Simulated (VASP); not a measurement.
Set up this calculation in VASP 6.6.1, as the native input.

- Task: single point
- Functional: PBE
- Potentials or basis: VASP PAW PBE potentials, release 64 (Si, Ge_d)
- Cutoff: 500 eV
- k mesh: 5 × 5 × 5
- Occupations: gaussian, width 0.2 eV
- Spin: no spin polarisation
- Dipole correction: no
- Further INCAR settings: ALGO = Normal; EDIFF = 1e-06; NBANDS = 21

The structure of Si3Ge lies in POSCAR:

```
Si3Ge
1.0
    3.8901376150      2.2459719992      2.0411151373
   -3.8901376150      2.2459719992      2.0411151373
    0.0000000000     -4.4919439984      2.0411151373
Si Ge
3 1
Direct
    0.5000000000      0.0867683481      0.9132316519
    0.0867683481      0.9132316519      0.5000000000
    0.9132316519      0.5000000000      0.0867683481
    0.0000000000      0.0000000000      0.0000000000
```

The cell was generated, and may not be a known phase.

These files were run (other wordings do the same):

INCAR

```
SYSTEM = Si3Ge
PREC     = Accurate       ! precision mode
ENCUT    = 500            ! plane-wave cutoff, eV
EDIFF    = 1E-6           ! SCF threshold, eV
ISMEAR   = 0              ! smearing method
SIGMA    = 0.2            ! smearing width, eV
LREAL    = .False.        ! projectors in reciprocal space
LASPH    = .True.         ! aspherical terms in the spheres
NELM     = 120            ! most SCF steps
ALGO     = Normal         ! electronic algorithm
ISIF     = 2              ! what is computed and relaxed
LWAVE    = .False.        ! write WAVECAR
LCHARG   = .False.        ! write CHGCAR
GGA      = PE             ! functional
NBANDS   = 21             ! bands
GGA_COMPAT= .False.
```

KPOINTS

```
regular mesh
0
Gamma
  5 5 5
  0 0 0
```

Potentials or basis: VASP PAW PBE potentials, release 64 (Si, Ge_d).

Run with:

```console
$ cat potpaw_PBE.64/Si/POTCAR potpaw_PBE.64/Ge_d/POTCAR > POTCAR
$ mpirun -np 1 vasp_std > vasp.out
```

It gave:

| Quantity | Value |
| --- | --- |
| Pressure | 0.2 GPa |
| Largest force | 0.010 eV/Å |
| Band gap on the k mesh | zero (bands 13 and 14 overlap by 2.08 eV) |

It took 39 s on 1 thread of Intel Xeon 8481C, with other jobs on the host, peak memory 0.21 GiB.
